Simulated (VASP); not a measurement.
**HfN: single point with PBEsol**

System: HfN, a slab with vacuum.

```
CELL_PARAMETERS angstrom
3.18308 0.00000 0.00000
0.00000 4.50155 0.00000
0.00000 0.00000 24.54923
ATOMIC_POSITIONS crystal
Hf 0.50000 0.00000 0.30908
Hf 0.00000 0.50000 0.36763
Hf 0.50000 0.00000 0.43424
Hf 0.00000 0.50000 0.50000
Hf 0.50000 0.00000 0.56576
Hf 0.00000 0.50000 0.63237
Hf 0.50000 0.00000 0.69092
N 0.50000 0.50000 0.30912
N 0.00000 0.00000 0.36891
N 0.50000 0.50000 0.43602
N 0.00000 0.00000 0.50000
N 0.50000 0.50000 0.56398
N 0.00000 0.00000 0.63109
N 0.50000 0.50000 0.69088
```

```
Program                : VASP 6.6.1
Task                   : single point
Functional             : PBEsol
Potentials or basis    : VASP PAW PBE potentials, release 64 (Hf_pv, N)
Cutoff                 : 520 eV
k mesh                 : 11 × 8 × 1
Occupations            : gaussian, width 0.1 eV
Spin                   : no spin polarisation
Dipole correction      : yes
Further INCAR settings : ALGO = Normal; EDIFF = 1e-07; NBANDS = 66
```

The largest force is 0.097 eV/Å. The band gap on the k mesh is zero (an odd number of electrons rules out a gap without spin polarisation).

Forces in eV/Å, atoms in the order of the input:
```
Hf   0.000  0.000  0.097
Hf   0.000  0.000 -0.004
Hf   0.000  0.000 -0.015
Hf   0.000  0.000  0.000
Hf   0.000  0.000  0.015
Hf   0.000  0.000  0.004
Hf   0.000  0.000 -0.097
N    0.000  0.000  0.076
N    0.000  0.000 -0.010
N    0.000  0.000 -0.013
N    0.000  0.000  0.000
N    0.000  0.000  0.013
N    0.000  0.000  0.010
N    0.000  0.000 -0.076
```

Levels at points of the mesh, in eV from the Fermi level:
```tsv
k point	band 51	band 52	band 53	band 54	band 55	band 56
(0.00, 0.00, 0.00)	-1.02	-0.25	-0.06	0.08	0.18	0.37
(0.00, 0.50, 0.00)	-0.74	-0.71	0.08	0.15	1.06	1.35
```

Wall time 15 min on 1 thread of AMD EPYC 9R45 96-Core Processor (Zen 5), on a shared host, peak memory 0.71 GiB.

Caveat: the PAW data sets were made with another functional, which shifts forces and pressure a little; spin-orbit coupling is left out, which moves the levels of the heavy elements; an odd number of electrons without spin polarisation forces a metal; a magnetic or distorted state may lie lower.
